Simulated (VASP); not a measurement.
# SrTiO3 (I4/mcm) in VASP: a series of runs, part 2 of 2

VASP 6.6.1.

**3. Single point, PBE (11.13 Å³/atom)**

This run uses another cell than the first one, of 11.13 Å³/atom.

Contents of INCAR:

```
SYSTEM = SrTiO3
PREC     = Accurate       ! precision mode
ENCUT    = 520            ! plane-wave cutoff, eV
EDIFF    = 1E-6           ! SCF threshold, eV
ISMEAR   = -1             ! smearing method
SIGMA    = 0.02           ! smearing width, eV
LREAL    = .FALSE.        ! projectors in reciprocal space
LASPH    = .TRUE.         ! aspherical terms in the spheres
NELM     = 100            ! most SCF steps
ALGO     = Normal         ! electronic algorithm
ISIF     = 2              ! what is computed and relaxed
LWAVE    = .FALSE.        ! write WAVECAR
LCHARG   = .FALSE.        ! write CHGCAR
GGA      = PE             ! functional
NBANDS   = 51             ! bands
```

Contents of KPOINTS:

```
regular mesh
0
G
  8 8 8
  0 0 0
```

Contents of POSCAR:

```
SrTiO3
1.0
   -2.6992495226      2.6992495226      3.8184266518
    2.6992495226     -2.6992495226      3.8184266518
    2.6992495226      2.6992495226     -3.8184266518
Sr Ti O
2 2 6
Direct
    0.7500000000      0.2500000000      0.5000000000
    0.2500000000      0.7500000000      0.5000000000
    0.0000000000      0.0000000000      0.0000000000
    0.5000000000      0.5000000000      0.0000000000
    0.2500000000      0.2500000000      0.0000000000
    0.7500000000      0.7500000000      0.0000000000
    0.7208677267      0.2208677267      0.9417354535
    0.2208677267      0.2791322733      0.5000000000
    0.2791322733      0.7791322733      0.0582645465
    0.7791322733      0.7208677267      0.5000000000
```

Potentials or basis: VASP PAW PBE potentials, release 64 (Sr_sv, Ti_sv, O).

Run with:

```bash
$ cat potpaw_PBE.64/Sr_sv/POTCAR potpaw_PBE.64/Ti_sv/POTCAR potpaw_PBE.64/O/POTCAR > POTCAR
$ mpirun -np 1 vasp_std > vasp.out
```

OUTCAR:

```text
SYSTEM = SrTiO3
   PREC = Accurate
   ENCUT = 520
   EDIFF = 1E-6
   ISMEAR = -1
   LREAL = .FALSE.
   LASPH = .TRUE.
   NELM = 100
   ISIF = 2
   GGA = PE

 ion  position               nearest neighbor table
   1  0.750  0.250  0.500-   9 2.55   8 2.55  10 2.55   7 2.55   5 2.70   6 2.70   6 2.70   5 2.70
                             7 2.86   9 2.86   8 2.86  10 2.86   4 3.31   3 3.31   3 3.31   4 3.31
   2  0.250  0.750  0.500-   7 2.55   8 2.55  10 2.55   9 2.55   5 2.70   6 2.70   5 2.70   6 2.70
                             9 2.86   7 2.86  10 2.86   8 2.86   3 3.31   4 3.31   4 3.31   3 3.31
   3  0.000  0.000  0.000-   5 1.91   6 1.91   7 1.92   9 1.92   8 1.92  10 1.92   1 3.31   2 3.31
                             1 3.31   2 3.31   2 3.31   2 3.31   1 3.31   1 3.31
   4  0.500  0.500  0.000-   5 1.91   6 1.91   7 1.92   9 1.92  10 1.92   8 1.92   2 3.31   1 3.31
                             2 3.31   1 3.31   2 3.31   2 3.31   1 3.31   1 3.31
   5  0.250  0.250  0.000-   3 1.91   4 1.91   1 2.70   2 2.70   2 2.70   1 2.70
   6  0.750  0.750  0.000-   3 1.91   4 1.91   1 2.70   2 2.70   1 2.70   2 2.70
   7  0.721  0.221  0.942-   3 1.92   4 1.92   2 2.55   1 2.55   1 2.86   2 2.86
   8  0.221  0.279  0.500-   4 1.92   3 1.92   1 2.55   2 2.55   1 2.86   2 2.86
   9  0.279  0.779  0.058-   3 1.92   4 1.92   1 2.55   2 2.55   2 2.86   1 2.86
  10  0.779  0.721  0.500-   3 1.92   4 1.92   1 2.55   2 2.55   1 2.86   2 2.86

  LATTYP: Found a body centered tetragonal cell.
 ALAT       =     5.3984990452
 C/A-ratio  =     1.4146252949

  Lattice vectors:

 A1 = (  -2.6992495226,   2.6992495226,   3.8184266518)
 A2 = (   2.6992495226,  -2.6992495226,   3.8184266518)
 A3 = (   2.6992495226,   2.6992495226,  -3.8184266518)

Analysis of symmetry for initial positions (statically):
=====================================================================
 Subroutine PRICEL returns:
 Original cell was already a primitive cell.

 Routine SETGRP: Setting up the symmetry group for a
 body centered tetragonal supercell.

 Subroutine GETGRP returns: Found 16 space group operations
 (whereof  8 operations were pure point group operations)
 out of a pool of 16 trial point group operations.

The static configuration has the point symmetry C_4h.
[... 162 lines left out ...]
 non-spin polarized calculation
  energy-cutoff  :      520.00
  volume of cell :      111.28
 maximum number of plane-waves:      3028
   NGX = 21   NGY = 21   NGZ = 21

 number of electron      79.9999996 magnetization

 Free energy of the ion-electron system (eV)
  ---------------------------------------------------
  ext. energy  EPLUGINS =         0.00000000
  ---------------------------------------------------
  free energy    TOTEN  =       -79.58838575 eV

  energy without entropy =      -79.58838575  energy(sigma->0) =      -79.58838575

 E-fermi :   5.0004     XC(G=0): -11.6344

 val. band max:        4.5751956840   @ k =  -0.1250   0.1250   0.0000
 cond. band min:       6.7117123679   @ k =   0.0000   0.0000   0.0000
 fundamental gap:      2.1365166839
 Fermi energy:         5.0003874780

 k-point     1 :       0.0000    0.0000    0.0000
  band No.  band energies     occupation
      1     -51.5445      2.00000
      2     -51.5377      2.00000
      3     -27.9303      2.00000
      4     -27.9102      2.00000
      5     -27.9102      2.00000
      6     -27.8402      2.00000
[... 1285 lines left out ...]
     50      12.3650      0.00000
     51      12.6375      0.00000

 [... further k-points ...]

------------------------ aborting loop because EDIFF is reached ----------------------------------------

  FORCE on cell =-STRESS in cart. coord.  units (eV):
  Direction    XX          YY          ZZ          XY          YZ          ZX
  --------------------------------------------------------------------------------------
  -------------------------------------------------------------------------------------
  Total       12.6992256     12.6992256     14.8915914      0.0000000      0.0000000      0.0000000
  in kB      182.8341470    182.8341470    214.3982241      0.0000000      0.0000000      0.0000000
  external PRESSURE =     193.3555060 kB  Pullay stress =       0.0000000 kB

 VOLUME and BASIS-vectors are now :
 -----------------------------------------------------------------------------
  energy-cutoff  :      520.00
  volume of cell :      111.28
      direct lattice vectors                 reciprocal lattice vectors
    -2.699249523  2.699249523  3.818426652     0.000000000  0.185236673  0.130943984
     2.699249523 -2.699249523  3.818426652     0.185236673  0.000000000  0.130943984
     2.699249523  2.699249523 -3.818426652     0.185236673  0.185236673  0.000000000

 POSITION                                       TOTAL-FORCE (eV/Angst)
 -----------------------------------------------------------------------------------
      0.00000      2.69925      1.90921         0.000000     -0.000000      0.000000
      2.69925      0.00000      1.90921         0.000000     -0.000000      0.000000
      0.00000      0.00000      0.00000         0.000000      0.000000      0.000000
      0.00000      0.00000      3.81843         0.000000      0.000000      0.000000
      0.00000      0.00000      1.90921         0.000000      0.000000      0.000000
      0.00000      0.00000      5.72764         0.000000     -0.000000      0.000000
      1.19235      3.89160     -0.00000         0.009746      0.009746      0.000000
      1.50690      1.19235     -0.00000        -0.009746      0.009746     -0.000000
      1.50690     -1.19235      3.81843        -0.009746     -0.009746      0.000000
      1.19235      1.50690      3.81843         0.009746     -0.009746      0.000000
 -----------------------------------------------------------------------------------
    total drift:                               -0.000000     -0.000000      0.000000

  FREE ENERGIE OF THE ION-ELECTRON SYSTEM (eV)
  ---------------------------------------------------
  free  energy   TOTEN  =       -79.5883857457 eV

  energy  without entropy=      -79.5883857457  energy(sigma->0) =      -79.58838575
```

OSZICAR:

```text
N       E                     dE             d eps       ncg     rms          rms(c)
DAV:   1     0.100164326875E+04    0.10016E+04   -0.40260E+04  6018   0.174E+03
DAV:   2     0.478482794930E+02   -0.95379E+03   -0.89307E+03  6616   0.505E+02
DAV:   3    -0.919124157811E+02   -0.13976E+03   -0.13678E+03  7804   0.186E+02
DAV:   4    -0.995226856252E+02   -0.76103E+01   -0.75930E+01  9068   0.421E+01
DAV:   5    -0.998213248063E+02   -0.29864E+00   -0.29836E+00  8604   0.701E+00    0.423E+01
DAV:   6    -0.788970007986E+02    0.20924E+02   -0.10378E+02  8807   0.742E+01    0.256E+01
DAV:   7    -0.796335847551E+02   -0.73658E+00   -0.16931E+01  8102   0.229E+01    0.179E+01
DAV:   8    -0.797403888350E+02   -0.10680E+00   -0.29329E+00  8163   0.148E+01    0.422E+00
DAV:   9    -0.795923139549E+02    0.14807E+00   -0.70989E-01  8137   0.752E+00    0.136E+00
DAV:  10    -0.796163907519E+02   -0.24077E-01   -0.35473E-01  7408   0.291E+00    0.145E+00
DAV:  11    -0.795880830816E+02    0.28308E-01   -0.10679E-01  8649   0.217E+00    0.237E-01
DAV:  12    -0.795884497625E+02   -0.36668E-03   -0.85569E-03  7296   0.482E-01    0.128E-01
DAV:  13    -0.795883268819E+02    0.12288E-03   -0.72777E-04  9244   0.258E-01    0.573E-02
DAV:  14    -0.795883991982E+02   -0.72316E-04   -0.25718E-04  7998   0.102E-01    0.457E-02
DAV:  15    -0.795883856995E+02    0.13499E-04   -0.43426E-05  9346   0.518E-02    0.190E-02
DAV:  16    -0.795883861738E+02   -0.47421E-06   -0.24245E-05  7448   0.220E-02    0.631E-03
DAV:  17    -0.795883857457E+02    0.42803E-06   -0.29111E-06  5322   0.107E-02
   1 F= -.79588386E+02 E0= -.79588386E+02  d E =-.121217E-10
```

stdout:

```text
POSCAR found type information on POSCAR SrTiO
 POSCAR found :  3 types and      10 ions
 scaLAPACK will be used
 LDA part: xc-table for (Slater+PW92), standard interpolation
 POSCAR, INCAR and KPOINTS ok, starting setup
 FFT: planning ... GRIDC
 FFT: planning ... GRID_SOFT
 FFT: planning ... GRID
 WAVECAR not read
 entering main loop
```

It took 5.1 min on 1 thread of AMD EPYC 9R14 (Zen 4), shared host; peak memory 0.39 GiB.

What came out:

```
Free energy            : -79.5884 eV
Pressure               : 19.3 GPa
Largest force          : 0.014 eV/Å
Band gap on the k mesh : 2.14 eV (least direct gap 2.15 eV)
```

Forces on the atoms (eV/Å):
```
Sr   0.000  0.000  0.000
Sr   0.000  0.000  0.000
Ti   0.000  0.000  0.000
Ti   0.000  0.000  0.000
O    0.000  0.000  0.000
O    0.000  0.000  0.000
O    0.010  0.010  0.000
O   -0.010  0.010  0.000
O   -0.010 -0.010  0.000
O    0.010 -0.010  0.000
```

Caveat: the cell stands under pressure. A k mesh can miss the band edges.

**4. Single point, PBE (11.37 Å³/atom)**

This run uses another cell than the first one, of 11.37 Å³/atom.

Contents of INCAR:

```
SYSTEM = SrTiO3
ALGO     = Normal         ! electronic algorithm
EDIFF    = 1E-6           ! SCF threshold, eV
ENCUT    = 520            ! plane-wave cutoff, eV
GGA      = PE             ! functional
ISIF     = 2              ! what is computed and relaxed
ISMEAR   = -1             ! smearing method
LASPH    = .True.         ! aspherical terms in the spheres
LCHARG   = .False.        ! write CHGCAR
LREAL    = .False.        ! projectors in reciprocal space
LWAVE    = .False.        ! write WAVECAR
NBANDS   = 51             ! bands
NELM     = 60             ! most SCF steps
PREC     = Accurate       ! precision mode
SIGMA    = 0.02           ! smearing width, eV
```

Contents of KPOINTS:

```
k-points
0
Gamma
  8 8 8
  0 0 0
```

Contents of POSCAR:

```
SrTiO3
1.0
   -2.7182589483      2.7182589483      3.8453178663
    2.7182589483     -2.7182589483      3.8453178663
    2.7182589483      2.7182589483     -3.8453178663
Sr Ti O
2 2 6
Direct
    0.7500000000      0.2500000000      0.5000000000
    0.2500000000      0.7500000000      0.5000000000
    0.0000000000      0.0000000000      0.0000000000
    0.5000000000      0.5000000000      0.0000000000
    0.2500000000      0.2500000000      0.0000000000
    0.7500000000      0.7500000000      0.0000000000
    0.7233838981      0.2233838981      0.9467677962
    0.2233838981      0.2766161019      0.5000000000
    0.2766161019      0.7766161019      0.0532322038
    0.7766161019      0.7233838981      0.5000000000
```

Potentials or basis: VASP PAW PBE potentials, release 64 (Sr_sv, Ti_sv, O).

Run with:

```bash
$ cat potpaw_PBE.64/Sr_sv/POTCAR potpaw_PBE.64/Ti_sv/POTCAR potpaw_PBE.64/O/POTCAR > POTCAR
$ mpirun -np 1 vasp_std > vasp.out
```

OUTCAR:

```text
SYSTEM = SrTiO3
   EDIFF = 1E-6
   ENCUT = 520
   GGA = PE
   ISIF = 2
   ISMEAR = -1
   LASPH = .True.
   LREAL = .False.
   NELM = 60
   PREC = Accurate

 ion  position               nearest neighbor table
   1  0.750  0.250  0.500-   7 2.58   8 2.58  10 2.58   9 2.58   5 2.72   6 2.72   6 2.72   5 2.72
                             8 2.87  10 2.87   9 2.87   7 2.87   4 3.33   3 3.33   4 3.33   4 3.33
   2  0.250  0.750  0.500-   9 2.58   8 2.58  10 2.58   7 2.58   5 2.72   6 2.72   5 2.72   6 2.72
                            10 2.87   8 2.87   7 2.87   9 2.87   4 3.33   3 3.33   4 3.33   3 3.33
   3  0.000  0.000  0.000-   5 1.92   6 1.92   8 1.93  10 1.93   9 1.93   7 1.93   1 3.33   2 3.33
[... 1526 lines left out ...]
 VOLUME and BASIS-vectors are now :
 -----------------------------------------------------------------------------
  energy-cutoff  :      520.00
  volume of cell :      113.65
      direct lattice vectors                 reciprocal lattice vectors
    -2.718258948  2.718258948  3.845317866     0.000000000  0.183941269  0.130028262
     2.718258948 -2.718258948  3.845317866     0.183941269  0.000000000  0.130028262
     2.718258948  2.718258948 -3.845317866     0.183941269  0.183941269  0.000000000

 POSITION                                       TOTAL-FORCE (eV/Angst)
 -----------------------------------------------------------------------------------
      0.00000      2.71826      1.92266        -0.000000      0.000000      0.000000
      2.71826      0.00000      1.92266        -0.000000     -0.000000      0.000000
      0.00000      0.00000      0.00000        -0.000000     -0.000000      0.000000
      0.00000      0.00000      3.84532        -0.000000     -0.000000      0.000000
      0.00000      0.00000      1.92266        -0.000000      0.000000      0.000000
      0.00000      0.00000      5.76798        -0.000000      0.000000      0.000000
      1.21443      3.93269      0.00000         0.002370      0.002370     -0.000000
      1.50383      1.21443     -0.00000        -0.002370      0.002370      0.000000
      1.50383     -1.21443      3.84532        -0.002370     -0.002370      0.000000
      1.21443      1.50383      3.84532         0.002370     -0.002370     -0.000000
 -----------------------------------------------------------------------------------
    total drift:                               -0.000000     -0.000000      0.000000

  FREE ENERGIE OF THE ION-ELECTRON SYSTEM (eV)
  ---------------------------------------------------
  free  energy   TOTEN  =       -79.8406424672 eV

  energy  without entropy=      -79.8406424672  energy(sigma->0) =      -79.84064247
```

stdout:

```text
POSCAR found type information on POSCAR SrTiO
 POSCAR found :  3 types and      10 ions
 scaLAPACK will be used
 LDA part: xc-table for (Slater+PW92), standard interpolation
 POSCAR, INCAR and KPOINTS ok, starting setup
 FFT: planning ... GRIDC
 FFT: planning ... GRID_SOFT
 FFT: planning ... GRID
 WAVECAR not read
 entering main loop
```

Run time: 5.7 min. Hardware: 1 thread of AMD EPYC 9R14 (Zen 4), shared host; peak memory 0.4 GiB.

Results:

```
Free energy            : -79.8406 eV
Pressure               : 14.4 GPa
Largest force          : 0.003 eV/Å
Band gap on the k mesh : 2.07 eV (least direct gap 2.08 eV)
```

Forces in eV/Å, atoms in the order of the input:
```
Sr   0.000  0.000  0.000
Sr   0.000  0.000  0.000
Ti   0.000  0.000  0.000
Ti   0.000  0.000  0.000
O    0.000  0.000  0.000
O    0.000  0.000  0.000
O    0.002  0.002  0.000
O   -0.002  0.002  0.000
O   -0.002 -0.002  0.000
O    0.002 -0.002  0.000
```

Levels at points of the mesh, in eV from the valence-band top:
```tsv
k point	band 37	band 38	band 39	band 40	band 41	band 42	band 43	band 44
(0.00, 0.00, 0.00)	-0.24	-0.20	-0.01	-0.01	2.07	2.07	2.08	4.33
(0.50, 0.00, 0.00)	-0.75	-0.75	-0.60	-0.60	3.60	3.60	3.64	3.64
(0.50, 0.50, 0.00)	-1.38	-0.65	-0.64	-0.04	2.21	3.95	3.97	3.99
(0.50, 0.50, 0.50)	-1.50	-0.59	-0.59	-0.08	2.25	3.93	3.93	4.19
```

Caveat: the cell stands under pressure. A k mesh can miss the band edges.

**5. Overview**

```csv
task,cell,gap on the mesh (eV),pressure (GPa),largest force (eV/Å)
relaxation of the atoms,"atoms relaxed from a = 5.584 Å, angles 120.0, 120.0, 90.0°, 10 atoms, atomic positions A",1.87,-1.2,0.02
single point,"a = 5.399 Å, angles 120.0, 120.0, 90.0°, 10 atoms, atomic positions B",2.14,19.3,0.01
single point,"a = 5.437 Å, angles 120.0, 120.0, 90.0°, 10 atoms, atomic positions C",2.07,14.4,-
```

Alike in all rows: level PBE; potentials or basis VASP PAW PBE potentials, release 64 (Sr_sv, Ti_sv, O); no spin polarisation; k mesh 8 × 8 × 8; cutoff (eV) 520; smearing fermi-dirac 0.02 eV.

Caveats: the cell stands under pressure (at least some runs); the relaxation stopped at its first step, so nothing moved (at least some runs).

Total energies depend on the potentials used, so only differences within one code and one set of settings carry meaning.
